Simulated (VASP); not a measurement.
# Si (P4_2/m) in VASP: further runs

The runs below take Si through single point, relaxation of cell and atoms, with PBE.

Program: VASP 6.6.1. These are calculated values, not measurements. Logs are shortened: lines on timing, memory, paths and dates and some standing lists are left out, and cuts for length are marked.

**1. The cell of the first run**

Symmetry: P4_2/m, No. 84, tetragonal system. Conventional cell: a = 3.943 Å, b = 3.943 Å, c = 6.947 Å, α = 90.00°, β = 90.00°, γ = 90.00°. Within 3.1 Å of Si (site symmetry -4) lie 4 Si at 2.37 Å. Si (site symmetry m) has 4 Si at 2.37 to 2.41 Å within 3.1 Å.

The cell was generated, and may not be a known phase.

**2. Single point, PBE**

The input, INCAR:

```
  PREC = Accurate
  ENCUT = 500
  EDIFF = 1E-6
  ISMEAR = 0
  SIGMA = 0.1
  LREAL = False
  LASPH = True
  NELM = 120
  ALGO = Normal
  ISIF = 2
  LWAVE = False
  LCHARG = False
  GGA = PE
  NBANDS = 21
  GGA_COMPAT = False
```

The input, KPOINTS:

```
Automatic mesh
0
Gamma
  4 4 4
```

The input, POSCAR:

```
Si
1.0
    3.9434851968      0.0000000000      0.0000000000
    0.0000000000      3.9434851968      0.0000000000
    0.0000000000      0.0000000000      6.9467505662
Si
6
Direct
    0.0000000000      0.0000000000      0.2500000000
    0.0000000000      0.0000000000      0.7500000000
    0.6733669079      0.2488063808      0.5000000000
    0.3266330921      0.7511936192      0.5000000000
    0.7511936192      0.6733669079      0.0000000000
    0.2488063808      0.3266330921      0.0000000000
```

Potentials or basis: VASP PAW PBE potentials, release 64 (Si).

Command:

```
$ cat potpaw_PBE.64/Si/POTCAR > POTCAR
$ mpirun -np 1 vasp_std > vasp.out
```

OUTCAR:

```text
PREC = Accurate
   ENCUT = 500
   EDIFF = 1E-6
   ISMEAR = 0
   LREAL = False
   LASPH = True
   NELM = 120
   ISIF = 2
   GGA = PE

 ion  position               nearest neighbor table
   1  0.000  0.000  0.250-   3 2.37   4 2.37   5 2.37   6 2.37
   2  0.000  0.000  0.750-   3 2.37   4 2.37   5 2.37   6 2.37
   3  0.673  0.249  0.500-   1 2.37   2 2.37   4 2.39   4 2.41
   4  0.327  0.751  0.500-   1 2.37   2 2.37   3 2.39   3 2.41
   5  0.751  0.673  0.000-   1 2.37   2 2.37   6 2.39   6 2.41
   6  0.249  0.327  0.000-   1 2.37   2 2.37   5 2.39   5 2.41

  LATTYP: Found a simple tetragonal cell.
 ALAT       =     3.9434851968
 C/A-ratio  =     1.7615764278

  Lattice vectors:

 A1 = (   3.9434851968,   0.0000000000,   0.0000000000)
 A2 = (   0.0000000000,   3.9434851968,   0.0000000000)
 A3 = (   0.0000000000,   0.0000000000,   6.9467505662)

Analysis of symmetry for initial positions (statically):
=====================================================================
 Subroutine PRICEL returns:
 Original cell was already a primitive cell.

 Routine SETGRP: Setting up the symmetry group for a
 simple tetragonal supercell.

 Subroutine GETGRP returns: Found  8 space group operations
 (whereof  4 operations were pure point group operations)
 out of a pool of 16 trial point group operations.

The static configuration has the point symmetry C_2h.
 The point group associated with its full space group is C_4h.

Analysis of symmetry for dynamics (positions and initial velocities):
=====================================================================
 Subroutine PRICEL returns:
 Original cell was already a primitive cell.

 Routine SETGRP: Setting up the symmetry group for a
 simple tetragonal supercell.

 Subroutine GETGRP returns: Found  8 space group operations
 (whereof  4 operations were pure point group operations)
 out of a pool of 16 trial point group operations.

The dynamic configuration has the point symmetry C_2h.
 The point group associated with its full space group is C_4h.

 Subroutine INISYM returns: Found  8 space group operations
 (whereof  4 operations are pure point group operations),
 and found     1 'primitive' translations

----------------------------------------------------------------------------------------

                                     Primitive cell

  volume of cell :     108.0294

  direct lattice vectors                    reciprocal lattice vectors
     3.943485197  0.000000000  0.000000000     0.253582795  0.000000000  0.000000000
     0.000000000  3.943485197  0.000000000     0.000000000  0.253582795  0.000000000
     0.000000000  0.000000000  6.946750566     0.000000000  0.000000000  0.143952196

  length of vectors
     3.943485197  3.943485197  6.946750566     0.253582795  0.253582795  0.143952196

  position of ions in fractional coordinates (direct lattice)
     0.000000000  0.000000000  0.250000000
     0.000000000  0.000000000  0.750000000
     0.673366908  0.248806381  0.500000000
     0.326633092  0.751193619  0.500000000
     0.751193619  0.673366908  0.000000000
     0.248806381  0.326633092  0.000000000

  ion indices of the primitive-cell ions
   primitive index   ion index
                 1           1
                 2           2
                 3           3
                 4           4
                 5           5
                 6           6

----------------------------------------------------------------------------------------

 KPOINTS: Automatic mesh

Automatic generation of k-mesh.
 Grid dimensions read from file:
 generate k-points for:    4    4    4

 Generating k-lattice:

  Cartesian coordinates                     Fractional coordinates (reciprocal lattice)
     0.063395699  0.000000000  0.000000000     0.250000000  0.000000000  0.000000000
     0.000000000  0.063395699  0.000000000     0.000000000  0.250000000  0.000000000
     0.000000000  0.000000000  0.035988049     0.000000000  0.000000000  0.250000000

  Length of vectors
     0.063395699  0.063395699  0.035988049

  Shift w.r.t. Gamma in fractional coordinates (k-lattice)
     0.000000000  0.000000000  0.000000000

 Subroutine IBZKPT returns following result:
 ===========================================

 Found     18 irreducible k-points:

 Following reciprocal coordinates:
            Coordinates               Weight
  0.000000  0.000000  0.000000      1.000000
  0.250000  0.000000  0.000000      4.000000
  0.500000  0.000000  0.000000      2.000000
  0.250000  0.250000  0.000000      4.000000
  0.500000  0.250000  0.000000      4.000000
  0.500000  0.500000  0.000000      1.000000
[... 10 lines left out ...]
  0.500000  0.250000  0.500000      4.000000
  0.500000  0.500000  0.500000      1.000000
   k-points           NKPTS =     18   k-points in BZ     NKDIM =     18   number of bands    NBANDS=     21
   number of dos      NEDOS =    301   number of ions     NIONS =      6
   total plane-waves  NPLWV =  48600
   dimension x,y,z NGX =    30 NGY =   30 NGZ =   54
   dimension x,y,z NGXF=    60 NGYF=   60 NGZF=  108
   ions per type =               6
   NGX,Y,Z   is equivalent  to a cutoff of  12.65, 12.65, 12.92 a.u.
   NGXF,Y,Z  is equivalent  to a cutoff of  25.29, 25.29, 25.85 a.u.
 SYSTEM =  unknown system
   PREC   = accura    normal or accurate (medium, high low for compatibility)
   ISTART =      0    job   : 0-new  1-cont  2-samecut
   ICHARG =      2    charge: 1-file 2-atom 10-const
   ISPIN  =      1    spin polarized calculation?
   LNONCOLLINEAR =      F non collinear calculations
   LSORBIT =      F    spin-orbit coupling
   LASPH  =      T    aspherical Exc in radial PAW
   ENCUT  =  500.0 eV  36.75 Ry    6.06 a.u.   7.19  7.19 12.67*2*pi/ulx,y,z
   NELM   =    120;   NELMIN=  2; NELMDL= -5     # of ELM steps
   EDIFF  = 0.1E-05   stopping-criterion for ELM
   LREAL  =      F    real-space projection
   EDIFFG = 0.1E-04   stopping-criterion for IOM
   NSW    =      0    number of steps for IOM
   IBRION =     -1    ionic relax: 0-MD 1-quasi-New 2-CG
   NFREE  =      0    steps in history (QN), initial steepest desc. (CG)
   ISIF   =      2    stress and relaxation
   ISYM   =      2    0-nonsym 1-usesym 2-fastsym
   POTIM  = 0.5000    time-step for ionic-motion
   TEBEG  =    0.0;   TEEND  =   0.0 temperature during run
   PSTRESS=    0.0 pullay stress
   NELECT =      24.0000    total number of electrons
   NUPDOWN=      -1.0000    fix difference up-down
   EMIN   =  10.00;   EMAX   =-10.00  energy-range for DOS
   EFERMI =   0.00;   METHOD = LEGACY
   ISMEAR =     0;   SIGMA  =   0.10  broadening in eV -4-tet -1-fermi 0-gaus
   EFERMI_NEDOS =   21; number of points for ismear=-14 and -15
   IALGO  =     38    algorithm
   IMIX   =      4    mixing-type and parameters
     AMIX     =   0.40;   BMIX     =  1.00
     AMIX_MAG =   1.60;   BMIX_MAG =  1.00
  volume/ion in A,a.u.               =      18.00       121.50
  Fermi-wavevector in a.u.,A,eV,Ry     =   0.991512  1.873686 13.375827  0.983096
  Thomas-Fermi vector in A             =   2.123258
   LORBIT       =      0    0 simple, 1 ext, 2 COOP (PROOUT), +10 PAW based schemes
   GGA     = PE    functional components
   LHFCALC =     F    Hartree Fock is set to
   AEXX    =    0.0000 exact exchange contribution
   IVDW    =     0    specifies the selected vdW correction
   LEPSILON=     F    determine dielectric tensor
   LRPA    =     F    only Hartree local field effects (RPA)
 non-spin polarized calculation
 Gauss-broadening in eV      SIGMA  =   0.10
  energy-cutoff  :      500.00
  volume of cell :      108.03
 maximum number of plane-waves:      2776
 NGX is ok and might be reduce to    30

 number of electron      23.9999999 magnetization

 Free energy of the ion-electron system (eV)
  ---------------------------------------------------
  ext. energy  EPLUGINS =         0.00000000
  ---------------------------------------------------
  free energy    TOTEN  =       -31.10476020 eV

  energy without entropy =      -31.10313831  energy(sigma->0) =      -31.10394925

 E-fermi :   7.0542     XC(G=0): -10.0491

 val. band max:        6.9661050887   @ k =   0.5000   0.0000   0.0000
 cond. band min:       7.1423686923   @ k =   0.5000   0.5000   0.2500
 fundamental gap:      0.1762636036
 Fermi energy:         7.0542382735

 k-point     1 :       0.0000    0.0000    0.0000
  band No.  band energies     occupation
      1      -5.6294      2.00000
      2      -3.5426      2.00000
      3      -1.8091      2.00000
      4       2.1094      2.00000
      5       2.8282      2.00000
      6       2.8282      2.00000
[... 13 lines left out ...]
     20      12.9923      0.00000
     21      13.0650      0.00000

 k-point     2 :       0.2500    0.0000    0.0000
  band No.  band energies     occupation
      1      -5.1058      2.00000
      2      -3.0472      2.00000
      3      -1.3855      2.00000
      4      -0.4792      2.00000
      5       1.1910      2.00000
      6       3.7541      2.00000
[... 13 lines left out ...]
     20      11.0886      0.00000
     21      12.3037      0.00000

 k-point     3 :       0.5000    0.0000    0.0000
  band No.  band energies     occupation
      1      -4.0148      2.00000
      2      -2.8981      2.00000
      3      -1.3328      2.00000
      4      -1.0072      2.00000
      5      -0.7287      2.00000
      6       2.1818      2.00000
[... 13 lines left out ...]
     20      11.0860      0.00000
     21      11.5682      0.00000
[... 313 lines left out ...]
 k-point    17 :       0.5000    0.2500    0.5000
  band No.  band energies     occupation
      1      -3.0767      2.00000
      2      -2.5272      2.00000
      3      -2.1508      2.00000
      4      -1.1275      2.00000
      5       1.3761      2.00000
      6       2.1985      2.00000
[... 13 lines left out ...]
     20      12.3962      0.00000
     21      14.4468      0.00000

 k-point    18 :       0.5000    0.5000    0.5000
  band No.  band energies     occupation
      1      -2.0246      2.00000
      2      -2.0246      2.00000
      3      -1.0418      2.00000
      4      -1.0418      2.00000
      5       0.2956      2.00000
      6       0.2956      2.00000
[... 13 lines left out ...]
     20      15.1974      0.00000
     21      15.3774      0.00000

------------------------ aborting loop because EDIFF is reached ----------------------------------------

  FORCE on cell =-STRESS in cart. coord.  units (eV):
  Direction    XX          YY          ZZ          XY          YZ          ZX
  --------------------------------------------------------------------------------------
  -------------------------------------------------------------------------------------
  Total        0.0552194      0.0552194     -0.0195327      0.0000000      0.0000000      0.0000000
  in kB        0.8189551      0.8189551     -0.2896888      0.0000000      0.0000000      0.0000000
  external PRESSURE =       0.4494071 kB  Pullay stress =       0.0000000 kB

 VOLUME and BASIS-vectors are now :
 -----------------------------------------------------------------------------
  energy-cutoff  :      500.00
  volume of cell :      108.03
      direct lattice vectors                 reciprocal lattice vectors
     3.943485197  0.000000000  0.000000000     0.253582795  0.000000000  0.000000000
     0.000000000  3.943485197  0.000000000     0.000000000  0.253582795  0.000000000
     0.000000000  0.000000000  6.946750566     0.000000000  0.000000000  0.143952196

 POSITION                                       TOTAL-FORCE (eV/Angst)
 -----------------------------------------------------------------------------------
      0.00000      0.00000      1.73669         0.000000      0.000000     -0.000000
      0.00000      0.00000      5.21006        -0.000000      0.000000     -0.000000
      2.65541      0.98116      3.47338         0.038746      0.001212      0.000000
      1.28807      2.96232      3.47338        -0.038746     -0.001212      0.000000
      2.96232      2.65541      0.00000        -0.001212      0.038746     -0.000000
      0.98116      1.28807      0.00000         0.001212     -0.038746      0.000000
 -----------------------------------------------------------------------------------
    total drift:                               -0.000000      0.000000      0.000000

  FREE ENERGIE OF THE ION-ELECTRON SYSTEM (eV)
  ---------------------------------------------------
  free  energy   TOTEN  =       -31.1047601969 eV

  energy  without entropy=      -31.1031383093  energy(sigma->0) =      -31.10394925
```

Wall time 36 s (1 thread of Intel Xeon 8481C, shared host); peak memory 0.2 GiB.

Results:

```
Free energy            : -31.1048 eV
Pressure               : 0.0 GPa
Largest force          : 0.039 eV/Å
Band gap on the k mesh : 0.18 eV (least direct gap 0.63 eV)
```

Forces in eV/Å, atoms in the order of the input:
```
Si   0.000  0.000  0.000
Si   0.000  0.000  0.000
Si   0.039  0.001  0.000
Si  -0.039 -0.001  0.000
Si  -0.001  0.039  0.000
Si   0.001 -0.039  0.000
```

A k mesh can miss the band edges.

**3. Relaxation of cell and atoms, PBE**

This run uses another cell than the first one, of 14.80 Å³/atom.

The input, INCAR:

```
SYSTEM = Si
PREC     = Accurate       ! precision mode
ENCUT    = 500            ! plane-wave cutoff, eV
EDIFF    = 1E-7           ! SCF threshold, eV
ISMEAR   = 0              ! smearing method
SIGMA    = 0.1            ! smearing width, eV
LREAL    = .FALSE.        ! projectors in reciprocal space
LASPH    = .TRUE.         ! aspherical terms in the spheres
NELM     = 120            ! most SCF steps
ALGO     = Normal         ! electronic algorithm
ISIF     = 3              ! what is computed and relaxed
LWAVE    = .FALSE.        ! write WAVECAR
LCHARG   = .FALSE.        ! write CHGCAR
GGA      = PE             ! functional
IBRION   = 2              ! ionic algorithm
NSW      = 90             ! ionic steps
EDIFFG   = -0.04          ! ionic threshold
GGA_COMPAT= .FALSE.      
NELMIN   = 4
```

The input, KPOINTS:

```
Automatic mesh
0
G
  4 4 4
  0 0 0
```

The input, POSCAR:

```
Si
1.0
    3.8142690400      0.0000000000      0.0000000000
    0.0000000000      3.8142690400      0.0000000000
    0.0000000000      0.0000000000      6.1034889200
Si
6
Direct
    0.0000000000      0.0000000000      0.2500000000
    0.0000000000      0.0000000000      0.7500000000
    0.6566823100      0.2368163300      0.5000000000
    0.3433176900      0.7631836700      0.5000000000
    0.7631836700      0.6566823100      0.0000000000
    0.2368163300      0.3433176900      0.0000000000
```

Potentials or basis: VASP PAW PBE potentials, release 64 (Si).

Command:

```
$ cat potpaw_PBE.64/Si/POTCAR > POTCAR
$ mpirun -np 1 vasp_std > vasp.out
```

It took 2.3 min on 1 thread of Intel Xeon 8481C, shared host; peak memory 0.19 GiB.

The run converged. Its results:

- Free energy: -31.1026 eV
- Relaxed volume: 18.05 Å³/atom
- Relaxed cell: a = 3.948 Å, b = 3.948 Å, c = 6.950 Å, α = 90.00°, β = 90.00°, γ = 90.00°
- Space group after relaxing (to 0.1 Å): P4_2/m (No. 84)
- Energy gained by relaxing: 365.9 meV/atom
- Ionic steps: 10
- Pressure after relaxing: -0.2 GPa
- Largest force after relaxing: 0.016 eV/Å
- Band gap on the k mesh: 0.18 eV (least direct gap 0.63 eV)

Forces on the atoms (eV/Å):
```
Si   0.000  0.000  0.000
Si   0.000  0.000  0.000
Si  -0.016 -0.003  0.000
Si   0.016  0.003  0.000
Si   0.003 -0.016  0.000
Si  -0.003  0.016  0.000
```

Stress tensor (GPa, compression positive):
```
-0.29  0.00  0.00
 0.00 -0.29  0.00
 0.00  0.00 -0.09
```

The path:
```tsv
step	energy change (eV)	largest force (eV/Å)	pressure (GPa)	volume (Å³)
1	0.0000	2.8839	32.21	88.80
2	-0.2095	2.5025	-12.52	132.59
3	-1.9240	1.1320	-0.14	107.35
4	-1.9266	1.0777	0.38	106.82
5	-1.9271	1.0378	0.77	106.44
6	-2.1413	0.4699	-0.56	108.84
7	-2.1676	0.3491	-1.12	110.05
8	-2.1891	0.2163	0.22	108.33
9	-2.1895	0.2211	0.47	108.03
10	-2.1954	0.0162	-0.22	108.33
```

Final structure:
```
Si
1.0
     3.94786    0.00000    0.00000
     0.00000    3.94786    0.00000
     0.00000    0.00000    6.95040
Si
6
Direct
  0.00000 0.00000 0.25000
  0.00000 0.00000 0.75000
  0.67426 0.24886 0.50000
  0.32574 0.75114 0.50000
  0.75114 0.67426 0.00000
  0.24886 0.32574 0.00000
```

Levels at points of the mesh, in eV from the valence-band top:
```
           k point  band 9  band 10  band 11  band 12  band 13  band 14  band 15  band 16
(0.00, 0.00, 0.00)   -2.10    -1.46    -0.78    -0.78     0.73     0.73     1.22     1.40
(0.50, 0.00, 0.00)   -1.86    -1.04    -0.57     0.00     0.63     0.94     1.82     2.29
(0.50, 0.50, 0.00)   -4.22    -3.46    -3.46    -1.91     1.09     3.65     3.99     4.13
(0.00, 0.00, 0.50)   -1.85    -1.85    -1.47    -1.47     2.36     2.36     3.03     3.03
(0.50, 0.00, 0.50)   -1.88    -1.66    -1.40    -0.72     0.45     1.16     1.28     1.62
(0.50, 0.50, 0.50)   -3.23    -3.23    -1.44    -1.44     0.66     0.66     0.86     0.86
```

Caveat: the volume moved by over 15 % at a fixed basis, so the end points are rough.
